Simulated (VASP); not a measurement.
# BaS (P1) in VASP: single point with PBE

Aim: the single point of BaS with PBE.

All numbers are computed with VASP 6.6.1; they aren't measurements. Logs are shortened: lines on timing, memory, paths and dates and some standing lists are left out, and cuts for length are marked.

## Step 1: The cell of the first run

The typed cell holds 2 atoms: a = 4.605 Å, b = 4.582 Å, c = 4.551 Å, α = 60.18°, β = 60.07°, γ = 59.67°.

## Step 2: Single point, PBE (atoms moved at random and the cell strained at random)

File INCAR:

```
PREC = Accurate
ENCUT = 520
EDIFF = 1E-7
ISMEAR = 0
SIGMA = 0.05
LREAL = F
LASPH = T
NELM = 100
ALGO = Normal
ISIF = 2
LWAVE = F
LCHARG = F
GGA = PE
NBANDS = 15
```

File KPOINTS:

```
Automatic mesh
0
Gamma
  10 10 10
```

File POSCAR:

```
BaS
1.0
   -0.0072870757      3.2407060822      3.2710359480
    3.2176817813      0.0022664308      3.2614824416
    3.2112464657      3.2247172602      0.0087017464
Ba S
1 1
Direct
    0.4904589176      0.4868873371      0.5182620508
    0.0095410824      0.0131126629     -0.0182620508
```

Potentials or basis: VASP PAW PBE potentials, release 64 (Ba_sv, S).

On the command line:

```sh
$ cat potpaw_PBE.64/Ba_sv/POTCAR potpaw_PBE.64/S/POTCAR > POTCAR
$ mpirun -np 1 vasp_std > vasp.out
```

OUTCAR:

```text
PREC = Accurate
   ENCUT = 520
   EDIFF = 1E-7
   ISMEAR = 0
   LREAL = F
   LASPH = T
   NELM = 100
   ISIF = 2
   GGA = PE

 ion  position               nearest neighbor table
   1  0.490  0.487  0.518-   2 3.12   2 3.18   2 3.19   2 3.25   2 3.29   2 3.41
   2  0.010  0.013  0.982-   1 3.12   1 3.18   1 3.19   1 3.25   1 3.29   1 3.41

  Warning from LATTYP: Got some problem with cell dimensions!
  Tried to take original basis but could not verify dimensions!
  LATTYP: Found a triclinic cell.
 ALAT       =     4.6045526586
 B/A-ratio  =     1.4036536748
 C/A-ratio  =     0.9950078858
 COS(alpha) =     0.0010142387
 COS(beta)  =     0.5049436821
 COS(gamma) =     0.7058102232

  Lattice vectors:

 A1 = (   0.0072870757,  -3.2407060822,  -3.2710359480)
 A2 = (   0.0137223913,  -6.4631569116,  -0.0182552528)
 A3 = (  -3.2176817813,  -0.0022664308,  -3.2614824416)

Analysis of symmetry for initial positions (statically):
=====================================================================
 Subroutine PRICEL returns:
 Original cell was already a primitive cell.

 Routine SETGRP: Setting up the symmetry group for a
 triclinic supercell.

 Subroutine GETGRP returns: Found  1 space group operations
 (whereof  1 operations were pure point group operations)
 out of a pool of  2 trial point group operations.

The static configuration has the point symmetry C_1 .

Analysis of symmetry for dynamics (positions and initial velocities):
=====================================================================
 Subroutine PRICEL returns:
 Original cell was already a primitive cell.

 Routine SETGRP: Setting up the symmetry group for a
 triclinic supercell.

 Subroutine GETGRP returns: Found  1 space group operations
 (whereof  1 operations were pure point group operations)
 out of a pool of  2 trial point group operations.

The dynamic configuration has the point symmetry C_1 .

 Subroutine INISYM returns: Found  1 space group operations
 (whereof  1 operations are pure point group operations),
 and found     1 'primitive' translations

----------------------------------------------------------------------------------------

                                     Primitive cell

  volume of cell :      67.8440

  direct lattice vectors                    reciprocal lattice vectors
    -0.007287076  3.240706082  3.271035948    -0.155022329  0.153962332  0.152833440
     3.217681781  0.002266431  3.261482442     0.155061055 -0.154828164  0.153737997
     3.211246466  3.224717260  0.008701746     0.155681981  0.155487815 -0.153699272
[... 96 lines left out ...]
   NUPDOWN=      -1.0000    fix difference up-down
   EMIN   =  10.00;   EMAX   =-10.00  energy-range for DOS
   EFERMI =   0.00;   METHOD = LEGACY
   ISMEAR =     0;   SIGMA  =   0.05  broadening in eV -4-tet -1-fermi 0-gaus
   EFERMI_NEDOS =   21; number of points for ismear=-14 and -15
   IALGO  =     38    algorithm
   IMIX   =      4    mixing-type and parameters
     AMIX     =   0.40;   BMIX     =  1.00
     AMIX_MAG =   1.60;   BMIX_MAG =  1.00
  volume/ion in A,a.u.               =      33.92       228.92
  Fermi-wavevector in a.u.,A,eV,Ry     =   1.011450  1.911363 13.919175  1.023030
  Thomas-Fermi vector in A             =   2.144500
   LORBIT       =      0    0 simple, 1 ext, 2 COOP (PROOUT), +10 PAW based schemes
   GGA     = PE    functional components
   LHFCALC =     F    Hartree Fock is set to
   AEXX    =    0.0000 exact exchange contribution
   IVDW    =     0    specifies the selected vdW correction
   LEPSILON=     F    determine dielectric tensor
   LRPA    =     F    only Hartree local field effects (RPA)
 non-spin polarized calculation
 Gauss-broadening in eV      SIGMA  =   0.05
  energy-cutoff  :      520.00
  volume of cell :       67.84
 maximum number of plane-waves:      1848
 NGX is ok and might be reduce to    36

 number of electron      16.0000000 magnetization

 Free energy of the ion-electron system (eV)
  ---------------------------------------------------
  ext. energy  EPLUGINS =         0.00000000
  ---------------------------------------------------
  free energy    TOTEN  =       -10.17164208 eV

  energy without entropy =      -10.17164208  energy(sigma->0) =      -10.17164208

 E-fermi :   1.4678     XC(G=0):  -8.4547

 val. band max:        1.2250180228   @ k =   0.0000   0.0000   0.0000
 cond. band min:       3.4449497725   @ k =   0.5000   0.5000   0.0000
 fundamental gap:      2.2199317497
 Fermi energy:         1.4678435493

 k-point     1 :       0.0000    0.0000    0.0000
  band No.  band energies     occupation
      1     -24.9476      2.00000
      2     -10.0378      2.00000
      3     -10.0095      2.00000
      4     -10.0080      2.00000
      5      -9.0327      2.00000
      6       1.1872      2.00000
      7       1.2117      2.00000
      8       1.2250      2.00000
      9       4.6408      0.00000
     10       5.0592      0.00000
     11       5.1699      0.00000
     12       5.2227      0.00000
     13       6.0388      0.00000
     14       6.0583      0.00000
[... 401 lines left out ...]
      2     -10.8085      2.00000
      3     -10.1862      2.00000
      4     -10.0400      2.00000
      5      -8.1719      2.00000
      6      -0.2933      2.00000
      7       0.3121      2.00000
      8       0.7100      2.00000
      9       5.6276      0.00000
     10       6.5070      0.00000
     11       6.6006      0.00000
     12       7.3187      0.00000
     13       8.7672      0.00000
     14       9.8247      0.00000
     15      10.7412      0.00000

 [... further k-points ...]

------------------------ aborting loop because EDIFF is reached ----------------------------------------

  FORCE on cell =-STRESS in cart. coord.  units (eV):
  Direction    XX          YY          ZZ          XY          YZ          ZX
  --------------------------------------------------------------------------------------
  -------------------------------------------------------------------------------------
  Total        0.0130807     -0.0815555     -0.0637361      0.0290442     -0.0222366      0.0156976
  in kB        0.3089087     -1.9259813     -1.5051673      0.6858961     -0.5251296      0.3707094
  external PRESSURE =      -1.0407466 kB  Pullay stress =       0.0000000 kB

 VOLUME and BASIS-vectors are now :
 -----------------------------------------------------------------------------
  energy-cutoff  :      520.00
  volume of cell :       67.84
      direct lattice vectors                 reciprocal lattice vectors
    -0.007287076  3.240706082  3.271035948    -0.155022329  0.153962332  0.152833440
     3.217681781  0.002266431  3.261482442     0.155061055 -0.154828164  0.153737997
     3.211246466  3.224717260  0.008701746     0.155681981  0.155487815 -0.153699272

 POSITION                                       TOTAL-FORCE (eV/Angst)
 -----------------------------------------------------------------------------------
      3.22734      3.26179      3.19679        -0.062309     -0.097278      0.236785
      3.19473      3.19678      0.08252         0.062309      0.097278     -0.236785
 -----------------------------------------------------------------------------------
    total drift:                               -0.000015     -0.000015     -0.000002

  FREE ENERGIE OF THE ION-ELECTRON SYSTEM (eV)
  ---------------------------------------------------
  free  energy   TOTEN  =       -10.1716420793 eV

  energy  without entropy=      -10.1716420793  energy(sigma->0) =      -10.17164208
```

Wall time 3.2 min (1 thread of Intel Xeon 6975P-C (Granite Rapids), shared host); peak memory 0.61 GiB.

What came out:

```
Free energy            : -10.1716 eV
Pressure               : -0.1 GPa
Largest force          : 0.263 eV/Å
Band gap on the k mesh : 2.22 eV (least direct gap 2.35 eV)
```

Forces in eV/Å, atoms in the order of the input:
```
Ba  -0.062 -0.097  0.237
S    0.062  0.097 -0.237
```

Stress tensor (GPa, compression positive):
```
 0.03  0.07  0.04
 0.07 -0.19 -0.05
 0.04 -0.05 -0.15
```

Caveat: the cell differs from its parent crystal (atoms moved at random and the cell strained at random); spin-orbit coupling is left out, which moves the levels of the heavy elements. A k mesh can miss the band edges.
